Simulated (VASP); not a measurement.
Here is a VASP 6.6.1 calculation.

INCAR

```
PREC = Accurate
ENCUT = 600
EDIFF = 1E-7
ISMEAR = 0
SIGMA = 0.1
LREAL = False
LASPH = True
NELM = 60
ALGO = Normal
ISIF = 4
LWAVE = False
LCHARG = False
GGA = PE
IBRION = 2
NSW = 50
EDIFFG = -0.01
```

KPOINTS

```
regular mesh
0
Gamma
  10 10 4
```

File POSCAR:

```
Mg3NiS4
1.0
    3.5240761493      0.0000000000      0.0000000000
    0.0000000000      3.5240761493      0.0000000000
    0.0000000000      0.0000000000      9.8043274188
Mg Ni S
3 1 4
Direct
    0.0000000000      0.0000000000      0.7563052430
    0.0000000000      0.0000000000      0.2436947570
    0.5000000000      0.5000000000      0.5000000000
    0.5000000000      0.5000000000      0.0000000000
    0.0000000000      0.0000000000      0.0000000000
    0.5000000000      0.5000000000      0.2349020605
    0.0000000000      0.0000000000      0.5000000000
    0.5000000000      0.5000000000      0.7650979395
```

Potentials or basis: VASP PAW PBE potentials, release 64 (Mg, Ni, S).

Run with:

```bash
$ cat potpaw_PBE.64/Mg/POTCAR potpaw_PBE.64/Ni/POTCAR potpaw_PBE.64/S/POTCAR > POTCAR
$ mpirun -np 1 vasp_std > vasp.out
```

Q: Predict the band gap on the k mesh.

A: Zero (bands 20 and 21 overlap by 1.69 eV).

Final structure:
```cif
data_structure
_symmetry_space_group_name_H-M 'P 1'
_symmetry_Int_Tables_number 1
_cell_length_a 3.5223
_cell_length_b 3.5223
_cell_length_c 9.8141
_cell_angle_alpha 90.000
_cell_angle_beta 90.000
_cell_angle_gamma 90.000
_cell_volume 121.76
loop_
_atom_site_label
_atom_site_type_symbol
_atom_site_fract_x
_atom_site_fract_y
_atom_site_fract_z
_atom_site_occupancy
Mg1 Mg 0.00000 0.00000 0.75562 1
Mg2 Mg 0.00000 0.00000 0.24438 1
Mg3 Mg 0.50000 0.50000 0.50000 1
Ni1 Ni 0.50000 0.50000 0.00000 1
S1 S 0.00000 0.00000 0.00000 1
S2 S 0.50000 0.50000 0.23571 1
S3 S 0.00000 0.00000 0.50000 1
S4 S 0.50000 0.50000 0.76429 1
```

Caveat: the run has no spin polarisation. Spin polarisation is off, so any magnetic state and its effect on volume and gap are missing.

Cost: the PBE cell relaxation behind this (8 atoms in its input) took 14 min (wall time) on one MPI rank of Intel Xeon Platinum 8259CL (Skylake/Cascade Lake). The host was shared, so the time is rough.
